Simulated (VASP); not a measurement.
# Mg8HO8 (a cell with a defect) in VASP: single point with PBE

Aim: the single point of Mg8HO8 (a cell with a defect) with PBE.

Program: VASP 6.6.1. These are calculated values, not measurements. Logs are shortened: lines on timing, memory, paths and dates and some standing lists are left out, and cuts for length are marked.

**1. The cell of the first run**

The cell holds a defect, 17 atoms: a = 5.910 Å, b = 5.910 Å, c = 5.910 Å, α = 60.00°, β = 60.00°, γ = 60.00°.

**2. Single point, PBE**

INCAR reads:

```
PREC = Accurate ; ENCUT = 520
EDIFF = 1E-6 ; ISMEAR = 0
SIGMA = 0.05 ; LREAL = False
LASPH = True ; NELM = 120
ALGO = Normal ; ISIF = 2
LWAVE = False ; LCHARG = True
GGA = PE ; LELF = True
LVHAR = True ; NELECT = 64.0
NBANDS = 46 ; GGA_COMPAT = False
```

KPOINTS reads:

```
regular mesh
0
Gamma
  2 2 2
```

POSCAR reads:

```
Mg8HO8
1.0
    0.0000000000      4.1789000000      4.1789000000
    4.1789000000      0.0000000000      4.1789000000
    4.1789000000      4.1789000000      0.0000000000
Mg O H
8 8 1
Direct
   -0.0094167125      0.0352124961      0.0086315777
   -0.0088286391      0.0200713106      0.4824920434
   -0.0094118069      0.4794800067      0.0085728302
   -0.0006670416      0.5126900620      0.4890697313
    0.5040513054      0.0099894709     -0.0102096245
    0.4986681902      0.0181276173      0.4892805523
    0.4971597789      0.5087623537     -0.0008696068
    0.4986598148      0.5077349302      0.4892827060
    0.2483683505      0.2583520783      0.2424720620
    0.2482969202      0.2611457561      0.7432113714
    0.2483734954      0.7645995358      0.2424712245
    0.2419396253      0.7625634736      0.7467116945
    0.7385072627      0.2626674484      0.2500236904
    0.7498783173      0.2629753045      0.7417996363
    0.7610679844      0.7623740697      0.2280494867
    0.7498694633      0.7591755007      0.7417800139
    1.0437996841      0.8051770801      0.8598108354
```

Potentials or basis: VASP PAW PBE potentials, release 64 (Mg, O, H).

On the command line:

```bash
$ cat potpaw_PBE.64/Mg/POTCAR potpaw_PBE.64/O/POTCAR potpaw_PBE.64/H/POTCAR > POTCAR
$ mpirun -np 1 vasp_std > vasp.out
```

OUTCAR:

```text
PREC = Accurate
   ENCUT = 520
   EDIFF = 1E-6
   ISMEAR = 0
   LREAL = False
   LASPH = True
   NELM = 120
   ISIF = 2
   GGA = PE
   NELECT = 64.0

 ion  position               nearest neighbor table
   1  0.991  0.035  0.009-  17 1.79  13 1.96  10 2.03  11 2.06  15 2.11  14 2.13  12 2.24   3 2.63
                             2 2.76   7 2.86   6 2.88   5 2.91   4 2.95   4 2.97   5 3.01   6 3.04
   2  0.991  0.020  0.482-  13 2.03  17 2.04   9 2.07  11 2.07  16 2.10  14 2.10  12 2.15   1 2.76
                             3 2.76   6 2.90   8 2.90   5 2.94   4 2.96   4 2.96   5 2.97   8 3.01
   3  0.991  0.479  0.009-  17 1.79  13 1.96  10 2.03   9 2.06  15 2.11  16 2.13  12 2.24   1 2.63
                             2 2.76   7 2.86   8 2.88   5 2.91   4 2.95   4 2.97   5 3.01   8 3.04
   4  0.999  0.513  0.489-  14 2.09  16 2.09  15 2.09   9 2.09  11 2.09  10 2.10   7 2.92   6 2.94
                             8 2.94   3 2.95   1 2.95   2 2.96   2 2.96   3 2.97   1 2.97   8 2.97
   5  0.504  0.010  0.990-  15 2.07  14 2.08  16 2.08   9 2.09  11 2.09  10 2.10   1 2.91   3 2.91
                             2 2.94   8 2.95   6 2.95   7 2.96   7 2.96   6 2.96   8 2.96   2 2.97
   6  0.499  0.018  0.489-  13 2.02  10 2.08   9 2.08  16 2.11  12 2.14  15 2.16   1 2.88   8 2.89
                             2 2.90   7 2.90   4 2.94   5 2.95   5 2.96   4 2.97   7 3.01   2 3.01
   7  0.497  0.509  0.999-  13 2.06  11 2.09   9 2.09  14 2.10  16 2.10  12 2.12   1 2.86   3 2.86
                             8 2.90   6 2.90   4 2.92   5 2.96   5 2.96   4 2.99   6 3.01   8 3.01
   8  0.499  0.508  0.489-  13 2.02  10 2.08  11 2.08  14 2.11  12 2.14  15 2.16   3 2.88   6 2.89
                             2 2.90   7 2.90   4 2.94   5 2.95   5 2.96   4 2.97   7 3.01   2 3.01
   9  0.248  0.258  0.242-   3 2.06   2 2.07   6 2.08   7 2.09   4 2.09   5 2.09
  10  0.248  0.261  0.743-   1 2.03   3 2.03   6 2.08   8 2.08   5 2.10   4 2.10
  11  0.248  0.765  0.242-   1 2.06   2 2.07   8 2.08   7 2.09   4 2.09   5 2.09
  12  0.242  0.763  0.747-  17 0.99   7 2.12   8 2.14   6 2.14   2 2.15   3 2.24   1 2.24
  13  0.739  0.263  0.250-   1 1.96   3 1.96   8 2.02   6 2.02   2 2.03   7 2.06
  14  0.750  0.263  0.742-   5 2.08   4 2.09   2 2.10   7 2.10   8 2.11   1 2.13
  15  0.761  0.762  0.228-   5 2.07   4 2.09   1 2.11   3 2.11   6 2.16   8 2.16
  16  0.750  0.759  0.742-   5 2.08   4 2.09   2 2.10   7 2.10   6 2.11   3 2.13
  17  0.044  0.805  0.860-  12 0.99   1 1.79   3 1.79   2 2.04

  LATTYP: Found a face centered cubic cell.
 ALAT       =     8.3578000000

  Lattice vectors:

 A1 = (   0.0000000000,   4.1789000000,   4.1789000000)
 A2 = (   4.1789000000,   0.0000000000,   4.1789000000)
 A3 = (   4.1789000000,   4.1789000000,   0.0000000000)

Analysis of symmetry for initial positions (statically):
=====================================================================
 Subroutine PRICEL returns:
[... 149 lines left out ...]
   EMIN   =  10.00;   EMAX   =-10.00  energy-range for DOS
   EFERMI =   0.00;   METHOD = LEGACY
   ISMEAR =     0;   SIGMA  =   0.05  broadening in eV -4-tet -1-fermi 0-gaus
   EFERMI_NEDOS =   21; number of points for ismear=-14 and -15
   IALGO  =     38    algorithm
   IMIX   =      4    mixing-type and parameters
     AMIX     =   0.40;   BMIX     =  1.00
     AMIX_MAG =   1.60;   BMIX_MAG =  1.00
  volume/ion in A,a.u.               =       8.59        57.94
  Fermi-wavevector in a.u.,A,eV,Ry     =   1.243740  2.350327 21.046696  1.546889
  Thomas-Fermi vector in A             =   2.378037
   LORBIT       =      0    0 simple, 1 ext, 2 COOP (PROOUT), +10 PAW based schemes
   GGA     = PE    functional components
   LHFCALC =     F    Hartree Fock is set to
   AEXX    =    0.0000 exact exchange contribution
   IVDW    =     0    specifies the selected vdW correction
   LEPSILON=     F    determine dielectric tensor
   LRPA    =     F    only Hartree local field effects (RPA)
 non-spin polarized calculation
 Gauss-broadening in eV      SIGMA  =   0.05
  energy-cutoff  :      520.00
  volume of cell :      145.95
 maximum number of plane-waves:      3940
 NGX is ok and might be reduce to    48

 number of electron      64.0000006 magnetization

 Free energy of the ion-electron system (eV)
  ---------------------------------------------------
  ext. energy  EPLUGINS =         0.00000000
  ---------------------------------------------------
  free energy    TOTEN  =      -102.03602765 eV

  energy without entropy =     -102.03602765  energy(sigma->0) =     -102.03602765

 E-fermi :   3.8269     XC(G=0): -11.1650

 val. band max:        3.5094163022   @ k =   0.0000   0.0000   0.0000
 cond. band min:       7.9560482051   @ k =   0.0000   0.0000   0.0000
 fundamental gap:      4.4466319029
 Fermi energy:         3.8269304367

 k-point     1 :       0.0000    0.0000    0.0000
  band No.  band energies     occupation
      1     -16.4664      2.00000
      2     -13.6290      2.00000
      3     -12.6884      2.00000
      4     -12.4500      2.00000
      5     -12.2954      2.00000
      6     -12.2887      2.00000
[... 365 lines left out ...]
     43      15.0631      0.00000
     44      15.3149      0.00000
 [bands above 44 left out]

------------------------ aborting loop because EDIFF is reached ----------------------------------------

  FORCE on cell =-STRESS in cart. coord.  units (eV):
  Direction    XX          YY          ZZ          XY          YZ          ZX
  --------------------------------------------------------------------------------------
  -------------------------------------------------------------------------------------
  Total        4.6077359      2.2782409      4.6010442      1.1031785     -1.0996773      3.5784030
  in kB       50.5803970     25.0088834     50.5069400     12.1098963    -12.0714629     39.2811235
  external PRESSURE =      42.0320735 kB  Pullay stress =       0.0000000 kB

 VOLUME and BASIS-vectors are now :
 -----------------------------------------------------------------------------
  energy-cutoff  :      520.00
  volume of cell :      145.95
      direct lattice vectors                 reciprocal lattice vectors
     0.000000000  4.178900000  4.178900000    -0.119648711  0.119648711  0.119648711
     4.178900000  0.000000000  4.178900000     0.119648711 -0.119648711  0.119648711
     4.178900000  4.178900000  0.000000000     0.119648711  0.119648711 -0.119648711

 POSITION                                       TOTAL-FORCE (eV/Angst)
 -----------------------------------------------------------------------------------
      0.18322      4.17562      4.28670         0.026489      0.024746     -0.035457
      2.10016      6.15829      4.22588        -0.015460     -0.051051      0.015942
      2.03952      4.17539      6.14327         0.035319      0.025652     -0.027422
      4.18625      6.21989      6.31859         0.014527      0.025258     -0.013659
      4.17798      6.24262      2.14813         0.016840      0.000481     -0.016875
      2.12041      4.12854      2.15964         0.017027      0.003876      0.002590
[... 9 lines left out ...]
      6.27234      6.23345      6.30615         0.015407      0.035420      0.012887
      6.95782      3.77610      3.54779        -0.028415     -0.225175      0.026237
 -----------------------------------------------------------------------------------
    total drift:                               -0.000645     -0.000200     -0.000310

  FREE ENERGIE OF THE ION-ELECTRON SYSTEM (eV)
  ---------------------------------------------------
  free  energy   TOTEN  =      -102.0360276523 eV

  energy  without entropy=     -102.0360276523  energy(sigma->0) =     -102.03602765
```

OSZICAR:

```text
N       E                     dE             d eps       ncg     rms          rms(c)
DAV:   1     0.322126753938E+03    0.32213E+03   -0.32081E+04   760   0.128E+03
DAV:   2    -0.909907975672E+02   -0.41312E+03   -0.40043E+03   944   0.277E+02
DAV:   3    -0.113459817386E+03   -0.22469E+02   -0.22362E+02   920   0.669E+01
DAV:   4    -0.113622565118E+03   -0.16275E+00   -0.16255E+00   904   0.647E+00
DAV:   5    -0.113623685692E+03   -0.11206E-02   -0.11203E-02   878   0.535E-01    0.199E+01
DAV:   6    -0.102152620138E+03    0.11471E+02   -0.42872E+01   858   0.300E+01    0.612E+00
DAV:   7    -0.102102100246E+03    0.50520E-01   -0.11752E+00   856   0.497E+00    0.399E+00
DAV:   8    -0.102050735739E+03    0.51365E-01   -0.33575E-01   912   0.390E+00    0.923E-01
DAV:   9    -0.102036138183E+03    0.14598E-01   -0.27533E-02   940   0.989E-01    0.376E-01
DAV:  10    -0.102036050864E+03    0.87319E-04   -0.20140E-02   904   0.701E-01    0.166E-01
DAV:  11    -0.102035906285E+03    0.14458E-03   -0.17295E-03   872   0.250E-01    0.602E-02
DAV:  12    -0.102036033482E+03   -0.12720E-03   -0.38344E-04   888   0.981E-02    0.203E-02
DAV:  13    -0.102036027611E+03    0.58711E-05   -0.25919E-05   898   0.336E-02    0.589E-03
DAV:  14    -0.102036028375E+03   -0.76331E-06   -0.14129E-05   904   0.184E-02    0.629E-03
DAV:  15    -0.102036027652E+03    0.72230E-06   -0.18693E-06   634   0.802E-03
   1 F= -.10203603E+03 E0= -.10203603E+03  d E =-.110091E-19
```

stdout:

```text
POSCAR found type information on POSCAR MgO H
 POSCAR found :  3 types and      17 ions
 scaLAPACK will be used
 -----------------------------------------------------------------------------
|                                                                             |
|                                                                             |
|     You have a (more or less) 'large supercell' and for larger cells it     |
|     might be more efficient to use real-space projection operators.         |
|     Therefore, try LREAL= Auto in the INCAR file.                           |
|     Mind: For very accurate calculation, you might also keep the            |
|     reciprocal projection scheme (i.e. LREAL=.FALSE.).                      |
|                                                                             |
 -----------------------------------------------------------------------------

 LDA part: xc-table for (Slater+PW92), standard interpolation
 POSCAR, INCAR and KPOINTS ok, starting setup
 FFT: planning ... GRIDC
 FFT: planning ... GRID_SOFT
 FFT: planning ... GRID
 WAVECAR not read
 entering main loop
 the old and the new charge density differ
 old charge density:    65.00000 new   64.00000
    0.199E+01
```

Wall time 95 s (1 thread of Intel Xeon (Emerald Rapids), shared host); peak memory 0.33 GiB.

Results:

```yaml
Free_energy: -102.0360 eV
Largest_force: 0.228 eV/Å
```

Forces on the atoms (eV/Å):
```
Mg   0.026  0.025 -0.035
Mg  -0.015 -0.051  0.016
Mg   0.035  0.026 -0.027
Mg   0.015  0.025 -0.014
Mg   0.017  0.000 -0.017
Mg   0.017  0.004  0.003
Mg   0.004  0.035 -0.004
Mg  -0.002  0.004 -0.017
O    0.016 -0.004  0.005
O    0.018  0.013 -0.018
O   -0.004 -0.004 -0.015
O   -0.149  0.067  0.150
O    0.015  0.002 -0.016
O   -0.013  0.035 -0.015
O    0.033  0.012 -0.034
O    0.015  0.035  0.013
H   -0.028 -0.225  0.026
```

Caveat: the k points lie up to 0.65 Å⁻¹ apart; the cell carries a net charge on a neutralising background, which shifts energy and pressure; the cell is charged against a uniform background, so pressure and absolute levels hang on convention.
